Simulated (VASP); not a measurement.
# Ge2F3 (Cmmm) in VASP: a series of runs

The runs below take Ge2F3 through relaxation of cell and atoms, single point, with PBE.

Program: VASP 6.6.1. These are calculated values, not measurements. Logs are shortened: lines on timing, memory, paths and dates and some standing lists are left out, and cuts for length are marked.

**1. The cell of the first run**

Symmetry: Cmmm, No. 65, orthorhombic system. The conventional cell has a = 5.783 Å, b = 6.245 Å, c = 8.317 Å, α = 90.00°, β = 90.00°, γ = 90.00°. Within 3.8 Å of Ge (site symmetry 2/m) lie 4 Ge at 2.89 to 3.12 Å. F (site symmetry m2m) has 1 F at 0.93 Å within 1.3 Å. F (site symmetry mmm) has 8 F at 2.66 to 3.59 Å within 3.6 Å.

The cell was generated, and may not be a known phase.

**2. Relaxation of cell and atoms, PBE**

File INCAR:

```
SYSTEM = Ge2F3
PREC = Accurate
ENCUT = 600
EDIFF = 1E-7
ISMEAR = 0
SIGMA = 0.1
LREAL = .FALSE.
LASPH = .TRUE.
NELM = 100
ALGO = Normal
ISIF = 3
LWAVE = .FALSE.
LCHARG = .FALSE.
GGA = PE
IBRION = 2
NSW = 90
EDIFFG = -0.04
```

File KPOINTS:

```
regular mesh
0
G
  4 4 2
  0 0 0
```

File POSCAR:

```
Ge2F3
1.0
    2.8912808300     -3.1226269900      0.0000000000
    2.8912808300      3.1226269900      0.0000000000
    0.0000000000      0.0000000000      8.3166848900
Ge F
2 3
Direct
    0.0000000000      0.5000000000      0.0000000000
    0.5000000000      0.0000000000      0.0000000000
    0.5746897200      0.4253102800      0.5000000000
    0.4253102800      0.5746897200      0.5000000000
    0.0000000000      0.0000000000      0.5000000000
```

Potentials or basis: VASP PAW PBE potentials, release 64 (Ge_d, F).

Run with:

```sh
cat potpaw_PBE.64/Ge_d/POTCAR potpaw_PBE.64/F/POTCAR > POTCAR
mpirun -np 1 vasp_std > vasp.out
```

OUTCAR:

```text
SYSTEM = Ge2F3
   PREC = Accurate
   ENCUT = 600
   EDIFF = 1E-7
   ISMEAR = 0
   LREAL = .FALSE.
   LASPH = .TRUE.
   NELM = 100
   ISIF = 3
   GGA = PE
   IBRION = 2
   NSW = 90
   EDIFFG = -0.04

 ion  position               nearest neighbor table
   1  0.000  0.500  0.000-   2 2.89   2 2.89
   2  0.500  0.000  0.000-   1 2.89   1 2.89
   3  0.575  0.425  0.500-   4 0.93
   4  0.425  0.575  0.500-   3 0.93
   5  0.000  0.000  0.500-

 -----------------------------------------------------------------------------
|                                                                             |
|           W    W    AA    RRRRR   N    N  II  N    N   GGGG   !!!           |
|           W    W   A  A   R    R  NN   N  II  NN   N  G    G  !!!           |
|           W    W  A    A  R    R  N N  N  II  N N  N  G       !!!           |
|           W WW W  AAAAAA  RRRRR   N  N N  II  N  N N  G  GGG   !            |
|           WW  WW  A    A  R   R   N   NN  II  N   NN  G    G                |
|           W    W  A    A  R    R  N    N  II  N    N   GGGG   !!!           |
|                                                                             |
|     The distance between some ions is very small. Please check the          |
|     nearest-neighbor list in the OUTCAR file.                               |
|     I HOPE YOU KNOW WHAT YOU ARE DOING!                                     |
|                                                                             |
 -----------------------------------------------------------------------------

  LATTYP: Found a base centered orthorhombic cell.
 ALAT       =     5.7825616600
 B/A-ratio  =     1.0800151122
 C/A-ratio  =     1.4382354014

  Lattice vectors:

 A1 = (   2.8912808300,  -3.1226269900,   0.0000000000)
 A2 = (   2.8912808300,   3.1226269900,   0.0000000000)
 A3 = (   0.0000000000,   0.0000000000,   8.3166848900)

Analysis of symmetry for initial positions (statically):
=====================================================================
 Subroutine PRICEL returns:
 Original cell was already a primitive cell.

 Routine SETGRP: Setting up the symmetry group for a
 base centered orthorhombic supercell.

 Subroutine GETGRP returns: Found  8 space group operations
 (whereof  8 operations were pure point group operations)
 out of a pool of  8 trial point group operations.

The static configuration has the point symmetry D_2h.

Analysis of symmetry for dynamics (positions and initial velocities):
=====================================================================
 Subroutine PRICEL returns:
 Original cell was already a primitive cell.

 Routine SETGRP: Setting up the symmetry group for a
 base centered orthorhombic supercell.

 Subroutine GETGRP returns: Found  8 space group operations
 (whereof  8 operations were pure point group operations)
 out of a pool of  8 trial point group operations.

The dynamic configuration has the point symmetry D_2h.

 Subroutine INISYM returns: Found  8 space group operations
 (whereof  8 operations are pure point group operations),
 and found     1 'primitive' translations

----------------------------------------------------------------------------------------

                                     Primitive cell

  volume of cell :     150.1726

  direct lattice vectors                    reciprocal lattice vectors
     2.891280830 -3.122626990  0.000000000     0.172933737 -0.160121590  0.000000000
     2.891280830  3.122626990  0.000000000     0.172933737  0.160121590  0.000000000
     0.000000000  0.000000000  8.316684890     0.000000000  0.000000000  0.120240217

  length of vectors
     4.255620302  4.255620302  8.316684890     0.235679870  0.235679870  0.120240217

  position of ions in fractional coordinates (direct lattice)
     0.000000000  0.500000000  0.000000000
     0.500000000  0.000000000  0.000000000
     0.574689720  0.425310280  0.500000000
     0.425310280  0.574689720  0.500000000
     0.000000000  0.000000000  0.500000000

  ion indices of the primitive-cell ions
   primitive index   ion index
                 1           1
                 2           2
                 3           3
                 4           4
                 5           5

----------------------------------------------------------------------------------------

 KPOINTS: regular mesh

Automatic generation of k-mesh.
 Grid dimensions read from file:
 generate k-points for:    4    4    2

 Generating k-lattice:

  Cartesian coordinates                     Fractional coordinates (reciprocal lattice)
     0.043233434 -0.040030398  0.000000000     0.250000000  0.000000000  0.000000000
     0.043233434  0.040030398  0.000000000     0.000000000  0.250000000  0.000000000
     0.000000000  0.000000000  0.060120109     0.000000000  0.000000000  0.500000000

  Length of vectors
     0.058919968  0.058919968  0.060120109

  Shift w.r.t. Gamma in fractional coordinates (k-lattice)
     0.000000000  0.000000000  0.000000000

 Subroutine IBZKPT returns following result:
 ===========================================

 Found     14 irreducible k-points:

 Following reciprocal coordinates:
            Coordinates               Weight
  0.000000  0.000000  0.000000      1.000000
  0.250000  0.000000  0.000000      4.000000
  0.500000  0.000000  0.000000      2.000000
  0.250000  0.250000  0.000000      2.000000
  0.500000  0.250000  0.000000      4.000000
 -0.250000  0.250000  0.000000      2.000000
  0.500000  0.500000  0.000000      1.000000
  0.000000  0.000000  0.500000      1.000000
  0.250000  0.000000  0.500000      4.000000
  0.500000  0.000000  0.500000      2.000000
  0.250000  0.250000  0.500000      2.000000
  0.500000  0.250000  0.500000      4.000000
 -0.250000  0.250000  0.500000      2.000000
  0.500000  0.500000  0.500000      1.000000
   k-points           NKPTS =     14   k-points in BZ     NKDIM =     14   number of bands    NBANDS=     29
   number of dos      NEDOS =    301   number of ions     NIONS =      5
   total plane-waves  NPLWV =  90720
   dimension x,y,z NGX =    36 NGY =   36 NGZ =   70
   dimension x,y,z NGXF=    72 NGYF=   72 NGZF=  140
   ions per type =               2   3
   NGX,Y,Z   is equivalent  to a cutoff of  14.06, 14.06, 13.99 a.u.
   NGXF,Y,Z  is equivalent  to a cutoff of  28.13, 28.13, 27.99 a.u.
 SYSTEM =  Ge2F3
   PREC   = accura    normal or accurate (medium, high low for compatibility)
   ISTART =      0    job   : 0-new  1-cont  2-samecut
   ICHARG =      2    charge: 1-file 2-atom 10-const
   ISPIN  =      1    spin polarized calculation?
   LNONCOLLINEAR =      F non collinear calculations
   LSORBIT =      F    spin-orbit coupling
   LASPH  =      T    aspherical Exc in radial PAW
   ENCUT  =  600.0 eV  44.10 Ry    6.64 a.u.   8.50  8.50 16.61*2*pi/ulx,y,z
   NELM   =    100;   NELMIN=  2; NELMDL= -5     # of ELM steps
   EDIFF  = 0.1E-06   stopping-criterion for ELM
   LREAL  =      F    real-space projection
   EDIFFG = -.4E-01   stopping-criterion for IOM
   NSW    =     90    number of steps for IOM
   IBRION =      2    ionic relax: 0-MD 1-quasi-New 2-CG
   NFREE  =      1    steps in history (QN), initial steepest desc. (CG)
   ISIF   =      3    stress and relaxation
   ISYM   =      2    0-nonsym 1-usesym 2-fastsym
   POTIM  = 0.5000    time-step for ionic-motion
   TEBEG  =    0.0;   TEEND  =   0.0 temperature during run
   PSTRESS=    0.0 pullay stress
   NELECT =      49.0000    total number of electrons
   NUPDOWN=      -1.0000    fix difference up-down
   EMIN   =  10.00;   EMAX   =-10.00  energy-range for DOS
   EFERMI =   0.00;   METHOD = LEGACY
   ISMEAR =     0;   SIGMA  =   0.10  broadening in eV -4-tet -1-fermi 0-gaus
   EFERMI_NEDOS =   21; number of points for ismear=-14 and -15
   IALGO  =     38    algorithm
   IMIX   =      4    mixing-type and parameters
     AMIX     =   0.40;   BMIX     =  1.00
     AMIX_MAG =   1.60;   BMIX_MAG =  1.00
  volume/ion in A,a.u.               =      30.03       202.68
  Fermi-wavevector in a.u.,A,eV,Ry     =   1.127050  2.129816 17.282698  1.270242
  Thomas-Fermi vector in A             =   2.263735
   LORBIT       =      0    0 simple, 1 ext, 2 COOP (PROOUT), +10 PAW based schemes
   GGA     = PE    functional components
   LHFCALC =     F    Hartree Fock is set to
   AEXX    =    0.0000 exact exchange contribution
   IVDW    =     0    specifies the selected vdW correction
   LEPSILON=     F    determine dielectric tensor
   LRPA    =     F    only Hartree local field effects (RPA)
 conjugate gradient relaxation of ions
 non-spin polarized calculation
 Gauss-broadening in eV      SIGMA  =   0.10
  energy-cutoff  :      600.00
  volume of cell :      150.17
 maximum number of plane-waves:      5047
 NGX is ok and might be reduce to    36

--------------------------------------- Ionic step        1  -------------------------------------------

 number of electron      48.9999966 magnetization

 Free energy of the ion-electron system (eV)
  ---------------------------------------------------
  ext. energy  EPLUGINS =         0.00000000
  ---------------------------------------------------
  free energy    TOTEN  =         2.21970787 eV

  energy without entropy =        2.28680065  energy(sigma->0) =        2.25325426

------------------------ aborting loop because EDIFF is reached ----------------------------------------

  FORCE on cell =-STRESS in cart. coord.  units (eV):
  Direction    XX          YY          ZZ          XY          YZ          ZX
  --------------------------------------------------------------------------------------
  -------------------------------------------------------------------------------------
  Total       -5.1451166     86.5776359     -1.8683304      0.0000000      0.0000000      0.0000000
  in kB      -54.8927732    923.6887976    -19.9330445      0.0000000      0.0000000      0.0000000
  external PRESSURE =     282.9543266 kB  Pullay stress =       0.0000000 kB
[... 1466 lines left out ...]
     28       7.8914      0.00000
     29       8.6312      0.00000

[... ionic steps 4 to 43 ...]

--------------------------------------- Ionic step       44  -------------------------------------------

 number of electron      48.9999996 magnetization

------------------------ aborting loop because EDIFF is reached ----------------------------------------
[... 73 lines left out ...]
--------------------------------------- Ionic step       46  -------------------------------------------

 number of electron      49.0000011 magnetization

 Free energy of the ion-electron system (eV)
  ---------------------------------------------------
  ext. energy  EPLUGINS =         0.00000000
  ---------------------------------------------------
  free energy    TOTEN  =       -20.38202267 eV

  energy without entropy =      -20.37067437  energy(sigma->0) =      -20.37634852

 E-fermi :   3.4764     XC(G=0):  -9.9470

 val. band max:        3.4476713397   @ k =   0.2500   0.2500   0.0000
 cond. band min:       3.4862710594   @ k =   0.5000   0.2500   0.5000
 fundamental gap:      0.0385997197
 Fermi energy:         3.4764282378
[... 478 lines left out ...]
  FREE ENERGIE OF THE ION-ELECTRON SYSTEM (eV)
  ---------------------------------------------------
  free  energy   TOTEN  =       -20.3820226652 eV

  energy  without entropy=      -20.3706743719  energy(sigma->0) =      -20.37634852

 reached required accuracy - stopping structural energy minimisation
```

Wall time 22 min (1 thread of Intel Xeon 6975P-C (Granite Rapids), shared host); peak memory 0.36 GiB.

What came out:

```
Free energy                           : -20.3820 eV
Relaxed volume                        : 15.20 Å³/atom
Relaxed cell                          : a = 5.092 Å, b = 5.092 Å, c = 2.948 Å, α = 90.00°, β = 90.00°, γ = 96.25°
Space group after relaxing (to 0.1 Å) : Cmmm (No. 65)
Pressure after relaxing               : 0.2 GPa
Largest force after relaxing          : 0.034 eV/Å
Band gap on the k mesh                : zero (an odd number of electrons rules out a gap without spin polarisation)
```

Forces in eV/Å, atoms in the order of the input:
```
Ge   0.000  0.000  0.000
Ge   0.000  0.000  0.000
F    0.000  0.034  0.000
F    0.000 -0.034  0.000
F    0.000  0.000  0.000
```

Stress tensor (GPa, compression positive):
```
0.25 0.00 0.00
0.00 0.02 0.00
0.00 0.00 0.37
```

Final structure:
```yaml
crystal:
  lattice:
    - [3.39884, -3.79169, 0.00000]
    - [3.39884, 3.79169, 0.00000]
    - [0.00000, 0.00000, 2.94789]
  atoms:
    - { symbol: Ge, position: [0.00000, 0.50000, 0.00000] }
    - { symbol: Ge, position: [0.50000, 0.00000, 0.00000] }
    - { symbol: F, position: [0.33969, 0.66031, 0.50000] }
    - { symbol: F, position: [0.66031, 0.33969, 0.50000] }
    - { symbol: F, position: [0.00000, 0.00000, 0.50000] }
```

Caveat: the k points lie up to 1.07 Å⁻¹ apart in the final cell, too coarse for converged energies and pressures of a metal; the standard files for N, O and F lose accuracy on very short bonds; the volume moved by over 15 % at a fixed basis, so the end points are rough; an odd number of electrons without spin polarisation forces a metal; a magnetic or distorted state may lie lower.

[end of part 1 of 2]

The gap in the log of VASP goes by the Fermi energy; the results here count the filled bands.